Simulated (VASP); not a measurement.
Wanted: the native input for a VASP 6.6.1 run.

- Task: single point
- Functional: PBE
- Potentials or basis: VASP PAW PBE potentials, release 64 (Au)
- Cutoff: 400 eV
- k mesh: 12 × 12 × 1
- Occupations: gaussian, width 0.1 eV
- Spin: no spin polarisation
- Dipole correction: yes
- Further INCAR settings: ALGO = Normal; EDIFF = 1e-06; NBANDS = 24; NELMDL = -8

The structure of Au lies in POSCAR:

```
Au
1.0
    2.9402300932      0.0000000000      0.0000000000
   -1.4701150466      2.5463139537      0.0000000000
    0.0000000000      0.0000000000     19.8013756365
Au
3
Direct
    0.6666666667      0.3333333333      0.3787615637
    0.3333333333      0.6666666667      0.5000000000
    0.0000000000      0.0000000000      0.6212384363
```

One way to write it, as run:

INCAR

```
ALGO = Normal ; DIPOL = 0.5 0.5 0.500
EDIFF = 1E-6 ; ENCUT = 400
GGA = PE ; GGA_COMPAT = False
IDIPOL = 3 ; ISIF = 2
ISMEAR = 0 ; LASPH = True
LCHARG = False ; LDIPOL = True
LREAL = False ; LWAVE = False
NBANDS = 24 ; NELM = 120
NELMDL = -8 ; PREC = Accurate
SIGMA = 0.1
```

KPOINTS

```
k-points
0
Gamma
  12 12 1
```

Potentials or basis: VASP PAW PBE potentials, release 64 (Au).

Run with:

```console
$ cat potpaw_PBE.64/Au/POTCAR > POTCAR
$ mpirun -np 1 vasp_std > vasp.out
```

It gave:

```
Largest force          : 0.111 eV/Å
Band gap on the k mesh : zero (an odd number of electrons rules out a gap without spin polarisation)
```

Caveat: spin-orbit coupling is left out, which moves the levels of the heavy elements.

It took 53 s on 1 thread of Intel Xeon 8481C, on a shared host, peak memory 0.23 GiB.
